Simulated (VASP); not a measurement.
Wanted: the native input for a VASP 6.6.1 run.

| Property | Result |
| --- | --- |
| Task | single point |
| Functional | PBEsol |
| Potentials or basis | VASP PAW PBE potentials, release 64 (Al, Cu) |
| Cutoff | 520 eV |
| k mesh | 1 × 1 × 1 |
| Occupations | gaussian, width 0.1 eV |
| Spin | no spin polarisation |
| Dipole correction | no |
| Further INCAR settings | ALGO = Normal; EDIFF = 1e-07; NBANDS = 18 |

The structure of Al3Cu lies in POSCAR:

```
Al3Cu
1.0
    3.8687943887     -0.0221393567     -0.0087373263
   -0.0221393567      3.9265649210     -0.0449389254
   -0.0087373263     -0.0449389254      3.9340516021
Al Cu
3 1
Direct
    0.0125637624      0.5008512595      0.4883486808
    0.4677572800      0.0317699440      0.5258916122
    0.5151490406      0.5124241363     -0.0170429540
    0.0135910931     -0.0192305510      0.0022093981
```

The input as run:

INCAR

```
SYSTEM = Al3Cu
PREC = Accurate ; ENCUT = 520
EDIFF = 1E-7 ; ISMEAR = 0
SIGMA = 0.1 ; LREAL = .False.
LASPH = .True. ; NELM = 60
ALGO = Normal ; ISIF = 2
LWAVE = .False. ; LCHARG = .False.
GGA = PS ; NBANDS = 18
```

KPOINTS

```
Automatic mesh
0
Gamma
  1 1 1
  0 0 0
```

Potentials or basis: VASP PAW PBE potentials, release 64 (Al, Cu).

Launch:

```console
$ cat potpaw_PBE.64/Al/POTCAR potpaw_PBE.64/Cu/POTCAR > POTCAR
$ mpirun -np 1 vasp_gam > vasp.out
```

It gave:

```
Pressure      : -2.3 GPa
Largest force : 1.198 eV/Å
```

Caveat: the k points lie up to 1.62 Å⁻¹ apart; the PAW data sets were made with another functional, which shifts forces and pressure a little.

Wall time 7.9 s on 1 thread of Intel Xeon 8259CL, on a shared host, peak memory 0.16 GiB.
